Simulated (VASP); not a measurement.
Hg:

```
CELL_PARAMETERS angstrom
1.64464 0.94954 2.29564
-1.64464 0.94954 2.29564
0.00000 -1.89907 2.29564
ATOMIC_POSITIONS crystal
Hg 0.00000 0.00000 0.00000
```

This cell differs from its parent crystal: Cd replaced by Hg, lengths x 0.950, strained.

Base run:

```yaml
Program: VASP 6.6.1
Functional: PBE
Potentials_or_basis: VASP PAW PBE potentials, release 64 (Hg)
Cutoff: 520 eV
k_mesh: 15 × 15 × 15
Occupations: gaussian, width 0.1 eV
Spin: no spin polarisation
```

Its results: band gap on the k mesh zero (bands 6 and 7 overlap by 2.85 eV); pressure 10.9 GPa.

Task: The run is repeated on the same cell with these changes: k mesh from 15 × 15 × 15 to 6 × 6 × 6. What comes out?

Result: Band gap on the k mesh zero (bands 6 and 7 overlap by 2.88 eV); pressure 10.3 GPa.

Caveats: some runs use coarse meshes; spin-orbit coupling is left out, which moves the levels of the heavy elements; the cell stands under pressure (at least some runs).

Time and hardware: of two timed runs behind this (PBE single point), the shorter took 11 s of wall time and the longer 95 s, on one MPI rank of AMD EPYC 7R43 (Zen 3). Launch command: `mpirun -np 1 vasp_std > vasp.out`. The hosts were shared with other jobs, which can slow a run.
